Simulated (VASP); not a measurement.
# K2Cd (Pnnm) in VASP: further runs

Runs on K2Cd. Level: PBE. Tasks: single point.

All numbers are computed with VASP 6.6.1; they aren't measurements. Logs are shortened: lines on timing, memory, paths and dates and some standing lists are left out, and cuts for length are marked.

## (1) The cell of the first run

The structure is orthorhombic, space group Pnnm (No. 58). The conventional cell has a = 5.756 Å, b = 7.026 Å, c = 4.386 Å, α = 90.00°, β = 90.00°, γ = 90.00°. Within 4.2 Å of K (site symmetry m) lie 10 K at 2.87 to 4.18 Å and 3 Cd at 2.90 to 2.92 Å. Cd (site symmetry 2/m) has 6 K at 2.90 to 2.92 Å within 3.8 Å.

## (2) Single point, PBE

Contents of INCAR:

```
SYSTEM = K2Cd
PREC = Accurate
ENCUT = 520
EDIFF = 1E-7
ISMEAR = 0
SIGMA = 0.1
LREAL = .FALSE.
LASPH = .TRUE.
NELM = 100
ALGO = Fast
ISIF = 2
LWAVE = .FALSE.
LCHARG = .FALSE.
GGA = PE
NBANDS = 39
```

Contents of KPOINTS:

```
Automatic mesh
0
G
  4 4 4
  0 0 0
```

Contents of POSCAR:

```
K2Cd
1.0
    5.7564098275      0.0000000000      0.0000000000
    0.0000000000      7.0256537709      0.0000000000
    0.0000000000      0.0000000000      4.3858853980
K Cd
4 2
Direct
    0.2004000000      0.3787000000      0.0000000000
    0.7996000000      0.6213000000      0.0000000000
    0.7004000000      0.1213000000      0.5000000000
    0.2996000000      0.8787000000      0.5000000000
    0.0000000000      0.0000000000      0.0000000000
    0.5000000000      0.5000000000      0.5000000000
```

Potentials or basis: VASP PAW PBE potentials, release 64 (K_sv, Cd).

Launch:

```
> cat potpaw_PBE.64/K_sv/POTCAR potpaw_PBE.64/Cd/POTCAR > POTCAR
> mpirun -np 1 vasp_std > vasp.out
```

OUTCAR:

```text
SYSTEM = K2Cd
   PREC = Accurate
   ENCUT = 520
   EDIFF = 1E-7
   ISMEAR = 0
   LREAL = .FALSE.
   LASPH = .TRUE.
   NELM = 100
   ISIF = 2
   GGA = PE

 ion  position               nearest neighbor table
   1  0.200  0.379  0.000-   2 2.87   5 2.90   6 2.92   6 2.92
   2  0.800  0.621  0.000-   1 2.87   5 2.90   6 2.92   6 2.92
   3  0.700  0.121  0.500-   4 2.87   6 2.90   5 2.92   5 2.92
   4  0.300  0.879  0.500-   3 2.87   6 2.90   5 2.92   5 2.92
   5  0.000  0.000  0.000-   1 2.90   2 2.90   3 2.92   4 2.92   3 2.92   4 2.92
   6  0.500  0.500  0.500-   3 2.90   4 2.90   1 2.92   2 2.92   1 2.92   2 2.92

  LATTYP: Found a simple orthorhombic cell.
 ALAT       =     4.3858853980
 B/A-ratio  =     1.3124852351
 C/A-ratio  =     1.6018781006

  Lattice vectors:

 A1 = (   0.0000000000,   0.0000000000,   4.3858853980)
 A2 = (   5.7564098275,   0.0000000000,   0.0000000000)
 A3 = (   0.0000000000,   7.0256537709,   0.0000000000)

Analysis of symmetry for initial positions (statically):
=====================================================================
 Subroutine PRICEL returns:
 Original cell was already a primitive cell.

 Routine SETGRP: Setting up the symmetry group for a
 simple orthorhombic supercell.

 Subroutine GETGRP returns: Found  8 space group operations
 (whereof  4 operations were pure point group operations)
 out of a pool of  8 trial point group operations.

The static configuration has the point symmetry C_2h.
 The point group associated with its full space group is D_2h.

Analysis of symmetry for dynamics (positions and initial velocities):
=====================================================================
 Subroutine PRICEL returns:
 Original cell was already a primitive cell.

 Routine SETGRP: Setting up the symmetry group for a
 simple orthorhombic supercell.

 Subroutine GETGRP returns: Found  8 space group operations
 (whereof  4 operations were pure point group operations)
 out of a pool of  8 trial point group operations.

The dynamic configuration has the point symmetry C_2h.
 The point group associated with its full space group is D_2h.

 Subroutine INISYM returns: Found  8 space group operations
 (whereof  4 operations are pure point group operations),
 and found     1 'primitive' translations

----------------------------------------------------------------------------------------

                                     Primitive cell

  volume of cell :     177.3764

  direct lattice vectors                    reciprocal lattice vectors
     5.756409827  0.000000000  0.000000000     0.173719389  0.000000000  0.000000000
     0.000000000  7.025653771  0.000000000     0.000000000  0.142335508  0.000000000
     0.000000000  0.000000000  4.385885398     0.000000000  0.000000000  0.228004134

  length of vectors
     5.756409827  7.025653771  4.385885398     0.173719389  0.142335508  0.228004134

  position of ions in fractional coordinates (direct lattice)
     0.200400000  0.378700000  0.000000000
     0.799600000  0.621300000  0.000000000
     0.700400000  0.121300000  0.500000000
     0.299600000  0.878700000  0.500000000
     0.000000000  0.000000000  0.000000000
     0.500000000  0.500000000  0.500000000

  ion indices of the primitive-cell ions
   primitive index   ion index
                 1           1
                 2           2
                 3           3
                 4           4
                 5           5
                 6           6

----------------------------------------------------------------------------------------

 KPOINTS: Automatic mesh

Automatic generation of k-mesh.
 Grid dimensions read from file:
 generate k-points for:    4    4    4

 Generating k-lattice:

  Cartesian coordinates                     Fractional coordinates (reciprocal lattice)
     0.043429847  0.000000000  0.000000000     0.250000000  0.000000000  0.000000000
     0.000000000  0.035583877  0.000000000     0.000000000  0.250000000  0.000000000
     0.000000000  0.000000000  0.057001033     0.000000000  0.000000000  0.250000000

  Length of vectors
     0.043429847  0.035583877  0.057001033

  Shift w.r.t. Gamma in fractional coordinates (k-lattice)
     0.000000000  0.000000000  0.000000000

 Subroutine IBZKPT returns following result:
 ===========================================

 Found     27 irreducible k-points:

 Following reciprocal coordinates:
            Coordinates               Weight
  0.000000  0.000000  0.000000      1.000000
  0.250000  0.000000  0.000000      2.000000
  0.500000  0.000000  0.000000      1.000000
  0.000000  0.250000  0.000000      2.000000
  0.250000  0.250000  0.000000      4.000000
  0.500000  0.250000  0.000000      2.000000
[... 16 lines left out ...]
  0.250000  0.250000  0.500000      4.000000
  0.500000  0.250000  0.500000      2.000000
 [... further k-points ...]
   k-points           NKPTS =     27   k-points in BZ     NKDIM =     27   number of bands    NBANDS=     39
   number of dos      NEDOS =    301   number of ions     NIONS =      6
   total plane-waves  NPLWV =  93312
   dimension x,y,z NGX =    48 NGY =   54 NGZ =   36
   dimension x,y,z NGXF=    96 NGYF=  108 NGZF=   72
   ions per type =               4   2
   NGX,Y,Z   is equivalent  to a cutoff of  13.86, 12.78, 13.65 a.u.
   NGXF,Y,Z  is equivalent  to a cutoff of  27.72, 25.56, 27.29 a.u.
 SYSTEM =  K2Cd
   PREC   = accura    normal or accurate (medium, high low for compatibility)
   ISTART =      0    job   : 0-new  1-cont  2-samecut
   ICHARG =      2    charge: 1-file 2-atom 10-const
   ISPIN  =      1    spin polarized calculation?
   LNONCOLLINEAR =      F non collinear calculations
   LSORBIT =      F    spin-orbit coupling
   LASPH  =      T    aspherical Exc in radial PAW
   ENCUT  =  520.0 eV  38.22 Ry    6.18 a.u.  10.70 13.06  8.15*2*pi/ulx,y,z
   NELM   =    100;   NELMIN=  2; NELMDL= -5     # of ELM steps
   EDIFF  = 0.1E-06   stopping-criterion for ELM
   LREAL  =      F    real-space projection
   EDIFFG = 0.1E-05   stopping-criterion for IOM
   NSW    =      0    number of steps for IOM
   IBRION =     -1    ionic relax: 0-MD 1-quasi-New 2-CG
   NFREE  =      0    steps in history (QN), initial steepest desc. (CG)
   ISIF   =      2    stress and relaxation
   ISYM   =      2    0-nonsym 1-usesym 2-fastsym
   POTIM  = 0.5000    time-step for ionic-motion
   TEBEG  =    0.0;   TEEND  =   0.0 temperature during run
   PSTRESS=    0.0 pullay stress
   NELECT =      60.0000    total number of electrons
   NUPDOWN=      -1.0000    fix difference up-down
   EMIN   =  10.00;   EMAX   =-10.00  energy-range for DOS
   EFERMI =   0.00;   METHOD = LEGACY
   ISMEAR =     0;   SIGMA  =   0.10  broadening in eV -4-tet -1-fermi 0-gaus
   EFERMI_NEDOS =   21; number of points for ismear=-14 and -15
   IALGO  =     68    algorithm
   IMIX   =      4    mixing-type and parameters
     AMIX     =   0.40;   BMIX     =  1.00
     AMIX_MAG =   1.60;   BMIX_MAG =  1.00
  volume/ion in A,a.u.               =      29.56       199.50
  Fermi-wavevector in a.u.,A,eV,Ry     =   1.140670  2.155554 17.702921  1.301128
  Thomas-Fermi vector in A             =   2.277372
   LORBIT       =      0    0 simple, 1 ext, 2 COOP (PROOUT), +10 PAW based schemes
   GGA     = PE    functional components
   LHFCALC =     F    Hartree Fock is set to
   AEXX    =    0.0000 exact exchange contribution
   IVDW    =     0    specifies the selected vdW correction
   LEPSILON=     F    determine dielectric tensor
   LRPA    =     F    only Hartree local field effects (RPA)
 non-spin polarized calculation
 RMM-DIIS sequential band-by-band and
 Gauss-broadening in eV      SIGMA  =   0.10
  energy-cutoff  :      520.00
  volume of cell :      177.38
 maximum number of plane-waves:      4816
 NGX is ok and might be reduce to    48

 number of electron      60.0000001 magnetization

 Free energy of the ion-electron system (eV)
  ---------------------------------------------------
  ext. energy  EPLUGINS =         0.00000000
  ---------------------------------------------------
  free energy    TOTEN  =        -0.78995758 eV

  energy without entropy =       -0.77531846  energy(sigma->0) =       -0.78263802

 E-fermi :   2.2860     XC(G=0):  -8.6337

 val. band max:        2.1581821360   @ k =   0.5000   0.5000   0.5000
 cond. band min:       2.2929685946   @ k =   0.0000   0.5000   0.0000
 fundamental gap:      0.1347864586
 Fermi energy:         2.2860035654

 k-point     1 :       0.0000    0.0000    0.0000
  band No.  band energies     occupation
      1     -29.5239      2.00000
      2     -29.4880      2.00000
      3     -29.3173      2.00000
      4     -29.3102      2.00000
      5     -13.6716      2.00000
      6     -13.5198      2.00000
[... 31 lines left out ...]
     38       5.8415      0.00000
     39       5.8997      0.00000

 k-point     2 :       0.2500    0.0000    0.0000
  band No.  band energies     occupation
      1     -29.5136      2.00000
      2     -29.4876      2.00000
      3     -29.3215      2.00000
      4     -29.3172      2.00000
      5     -13.6336      2.00000
      6     -13.5553      2.00000
[... 31 lines left out ...]
     38       5.8817      0.00000
     39       5.9498      0.00000

 k-point     3 :       0.5000    0.0000    0.0000
  band No.  band energies     occupation
      1     -29.4949      2.00000
      2     -29.4949      2.00000
      3     -29.3252      2.00000
      4     -29.3252      2.00000
      5     -13.5910      2.00000
      6     -13.5910      2.00000
[... 832 lines left out ...]
 k-point    23 :       0.2500    0.2500    0.5000
  band No.  band energies     occupation
      1     -29.4957      2.00000
      2     -29.4957      2.00000
      3     -29.3162      2.00000
      4     -29.3161      2.00000
      5     -13.5784      2.00000
      6     -13.5691      2.00000
[... 31 lines left out ...]
     38       5.5228      0.00000
     39       6.2383      0.00000

 k-point    24 :       0.5000    0.2500    0.5000
  band No.  band energies     occupation
      1     -29.4913      2.00000
      2     -29.4913      2.00000
      3     -29.3207      2.00000
      4     -29.3207      2.00000
      5     -13.5718      2.00000
      6     -13.5718      2.00000
[... 31 lines left out ...]
     38       5.8620      0.00000
     39       6.4382      0.00000

 [... further k-points ...]

------------------------ aborting loop because EDIFF is reached ----------------------------------------

  FORCE on cell =-STRESS in cart. coord.  units (eV):
  Direction    XX          YY          ZZ          XY          YZ          ZX
  --------------------------------------------------------------------------------------
  -------------------------------------------------------------------------------------
  Total       16.1596234     17.0211695     15.5171670     -0.0000000      0.0000000      0.0000000
  in kB      145.9641115    153.7461505    140.1610324     -0.0000000      0.0000000      0.0000000
  external PRESSURE =     146.6237648 kB  Pullay stress =       0.0000000 kB

 VOLUME and BASIS-vectors are now :
 -----------------------------------------------------------------------------
  energy-cutoff  :      520.00
  volume of cell :      177.38
      direct lattice vectors                 reciprocal lattice vectors
     5.756409827  0.000000000  0.000000000     0.173719389  0.000000000  0.000000000
     0.000000000  7.025653771  0.000000000     0.000000000  0.142335508  0.000000000
     0.000000000  0.000000000  4.385885398     0.000000000  0.000000000  0.228004134

 POSITION                                       TOTAL-FORCE (eV/Angst)
 -----------------------------------------------------------------------------------
      1.15358      2.66062      0.00000        -0.223261     -0.036127     -0.000000
      4.60283      4.36504      0.00000         0.223261      0.036127      0.000000
      4.03179      0.85221      2.19294        -0.223261      0.036127     -0.000000
      1.72462      6.17344      2.19294         0.223261     -0.036127      0.000000
      0.00000      0.00000      0.00000         0.000000      0.000000      0.000000
      2.87820      3.51283      2.19294         0.000000      0.000000      0.000000
 -----------------------------------------------------------------------------------
    total drift:                               -0.000000      0.000000     -0.000000

  FREE ENERGIE OF THE ION-ELECTRON SYSTEM (eV)
  ---------------------------------------------------
  free  energy   TOTEN  =        -0.7899575771 eV

  energy  without entropy=       -0.7753184581  energy(sigma->0) =       -0.78263802
```

Wall time 2.6 min (1 thread of Intel Xeon 6975P-C (Granite Rapids), shared host); peak memory 0.37 GiB.

What came out:

| Item | Value |
| --- | --- |
| Free energy | -0.7900 eV |
| Pressure | 14.7 GPa |
| Largest force | 0.226 eV/Å |
| Band gap on the k mesh | zero (bands 30 and 31 overlap by 0.17 eV) |

Forces in eV/Å, atoms in the order of the input:
```
K   -0.223 -0.036  0.000
K    0.223  0.036  0.000
K   -0.223  0.036  0.000
K    0.223 -0.036  0.000
Cd   0.000  0.000  0.000
Cd   0.000  0.000  0.000
```

Stress tensor (GPa, compression positive):
```
14.60  0.00  0.00
 0.00 15.37  0.00
 0.00  0.00 14.02
```

Levels at points of the mesh, in eV from the Fermi level:
```csv
k point,band 26,band 27,band 28,band 29,band 30,band 31,band 32,band 33,band 34,band 35
"(0.00, 0.00, 0.00)",-9.47,-5.25,-3.34,-0.79,-0.53,1.37,1.41,1.71,1.87,1.99
"(0.50, 0.00, 0.00)",-9.52,-4.19,-4.19,-0.95,-0.95,0.27,0.27,1.98,1.98,3.21
"(0.00, 0.50, 0.00)",-9.52,-4.42,-4.42,0.01,0.01,0.43,0.43,2.03,2.03,2.19
"(0.50, 0.50, 0.00)",-9.51,-3.97,-3.97,-1.67,-1.67,1.37,1.37,1.94,1.94,2.28
"(0.00, 0.00, 0.50)",-9.49,-3.52,-3.52,-0.53,-0.53,0.71,0.71,1.20,1.20,1.54
"(0.50, 0.00, 0.50)",-9.46,-3.42,-3.42,-0.67,-0.67,0.64,0.64,0.89,0.89,1.81
"(0.00, 0.50, 0.50)",-9.47,-3.33,-3.33,-1.31,-1.31,1.32,1.32,1.46,1.46,1.81
"(0.50, 0.50, 0.50)",-9.49,-3.35,-3.35,-0.27,-0.27,-0.13,-0.13,0.40,0.40,2.61
```

Caveat: the cell stands under pressure.

## (3) Single point, PBE

This run uses another cell than the first one, of 54.86 Å³/atom.

Contents of INCAR:

```
SYSTEM = K2Cd
  PREC = Accurate
  ENCUT = 520
  EDIFF = 1E-6
  ISMEAR = 0
  SIGMA = 0.1
  LREAL = .False.
  LASPH = .True.
  NELM = 80
  ALGO = Fast
  ISIF = 2
  LWAVE = .False.
  LCHARG = .False.
  GGA = PE
  NBANDS = 39
```

Contents of KPOINTS:

```
Automatic mesh
0
Gamma
  4 4 4
  0 0 0
```

Contents of POSCAR:

```
K2Cd
1.0
    7.8020023244      0.0000000000      0.0000000000
    0.0000000000      9.8021153665      0.0000000000
    0.0000000000      0.0000000000      4.3037141936
K Cd
4 2
Direct
    0.1879550935      0.3317304270      0.0000000000
    0.8120449065      0.6682695730      0.0000000000
    0.6879550935      0.1682695730      0.5000000000
    0.3120449065      0.8317304270      0.5000000000
    0.0000000000      0.0000000000      0.0000000000
    0.5000000000      0.5000000000      0.5000000000
```

Potentials or basis: VASP PAW PBE potentials, release 64 (K_sv, Cd).

Launch:

```
> cat potpaw_PBE.64/K_sv/POTCAR potpaw_PBE.64/Cd/POTCAR > POTCAR
> mpirun -np 1 vasp_std > vasp.out
```

OUTCAR:

```text
SYSTEM = K2Cd
   PREC = Accurate
   ENCUT = 520
   EDIFF = 1E-6
   ISMEAR = 0
   LREAL = .False.
   LASPH = .True.
   NELM = 80
   ISIF = 2
   GGA = PE

 ion  position               nearest neighbor table
   1  0.188  0.332  0.000-   5 3.57   6 3.64   6 3.64
   2  0.812  0.668  0.000-   5 3.57   6 3.64   6 3.64
   3  0.688  0.168  0.500-   6 3.57   5 3.64   5 3.64
   4  0.312  0.832  0.500-   6 3.57   5 3.64   5 3.64
   5  0.000  0.000  0.000-   1 3.57   2 3.57   3 3.64   4 3.64   3 3.64   4 3.64
   6  0.500  0.500  0.500-   3 3.57   4 3.57   1 3.64   2 3.64   1 3.64   2 3.64

[... 1219 lines left out ...]
  -------------------------------------------------------------------------------------
  Total        0.1386292      0.0116871     -0.2561249      0.0000000      0.0000000      0.0000000
  in kB        0.6748326      0.0568915     -1.2467895      0.0000000      0.0000000      0.0000000
  external PRESSURE =      -0.1716884 kB  Pullay stress =       0.0000000 kB

 VOLUME and BASIS-vectors are now :
 -----------------------------------------------------------------------------
  energy-cutoff  :      520.00
  volume of cell :      329.13
      direct lattice vectors                 reciprocal lattice vectors
     7.802002324  0.000000000  0.000000000     0.128172225  0.000000000  0.000000000
     0.000000000  9.802115367  0.000000000     0.000000000  0.102018795  0.000000000
     0.000000000  0.000000000  4.303714194     0.000000000  0.000000000  0.232357437

 POSITION                                       TOTAL-FORCE (eV/Angst)
 -----------------------------------------------------------------------------------
      1.46643      3.25166      0.00000         0.009709      0.009983      0.000000
      6.33558      6.55046      0.00000        -0.009709     -0.009983      0.000000
      5.36743      1.64940      2.15186         0.009709     -0.009983      0.000000
      2.43458      8.15272      2.15186        -0.009709      0.009983      0.000000
      0.00000      0.00000      0.00000         0.000000      0.000000      0.000000
      3.90100      4.90106      2.15186         0.000000      0.000000      0.000000
 -----------------------------------------------------------------------------------
    total drift:                                0.000000      0.000000     -0.000000

  FREE ENERGIE OF THE ION-ELECTRON SYSTEM (eV)
  ---------------------------------------------------
  free  energy   TOTEN  =        -5.5078230791 eV

  energy  without entropy=       -5.4933311525  energy(sigma->0) =       -5.50057712
```

Wall time 4.4 min (1 thread of Intel Xeon 6975P-C (Granite Rapids), shared host); peak memory 0.57 GiB.

Results:

| Property | Result |
| --- | --- |
| Free energy | -5.5078 eV |
| Pressure | 0.0 GPa |
| Largest force | 0.014 eV/Å |
| Band gap on the k mesh | zero (bands 30 and 31 overlap by 0.58 eV) |

Forces on the atoms (eV/Å):
```
K    0.010  0.010  0.000
K   -0.010 -0.010  0.000
K    0.010 -0.010  0.000
K   -0.010  0.010  0.000
Cd   0.000  0.000  0.000
Cd   0.000  0.000  0.000
```

Caveat: the k points lie up to 0.36 Å⁻¹ apart, too coarse for converged energies and pressures of a metal.

The gap in the log of VASP goes by the Fermi energy; the results here count the filled bands.